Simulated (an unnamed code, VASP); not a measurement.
# Two plane-wave programs on Pb2O

```xyz
6
Lattice="5.4761 0.0000 0.0000 0.0000 5.4761 0.0000 0.0000 0.0000 5.4761" Properties=species:S:1:pos:R:3 pbc="T T T"
Pb    1.3690    1.3690    1.3690
Pb    4.1071    4.1071    1.3690
Pb    1.3690    4.1071    4.1071
Pb    4.1071    1.3690    4.1071
O     0.0000    0.0000    0.0000
O     2.7381    2.7381    2.7381
```

Alike in both runs: functional PBE; k mesh 6 × 6 × 6; occupations fermi-dirac, width 0.1 eV; no spin polarisation.

The unnamed code relaxed the structure, and its values are those at the end. VASP's run is a single point on that final structure, the one shown.

|  | VASP | unnamed code |
| --- | --- | --- |
| version | VASP 6.6.1 | unnamed code |
| potentials or method | VASP PAW PBE potentials, release 64 (Pb_d, O) | PAW plane waves |
| plane-wave cutoff (eV) | 520 | 420 |
| valence electrons in the cell | 68 | 68 |

```tsv
	VASP	unnamed code	unnamed code less VASP
gap on the k mesh at the Fermi level (eV)	none	none	-
pressure (GPa)	0.0	0.0	+0.01
```

A gap of «none» marks a metal or a gap that the smearing closes. With one functional, cell and mesh, what is left measures potentials, basis and numerics.

Spin-orbit coupling is off throughout.

Time and hardware:

|  | unnamed code | VASP |
| --- | --- | --- |
| wall time | 9 s | not given |
| run on | 2 threads | 1 core |
| processor | AMD EPYC 9R45 (Zen 5) | AMD EPYC 9R45 (Zen 5) |
| launch command | `dft run input.yaml --threads 2 --pin off --max-ram 5632MiB --backend cpu --events-out ev --progress --plain --runs-dir out` | `mpirun -np 1 vasp_std > vasp.out` |

Each time is that of a single run on a host shared with other jobs, which can slow it. The unnamed code's time covers its whole relaxation, of 7 steps. The unnamed code was a development build. These times show the scale of the cost.
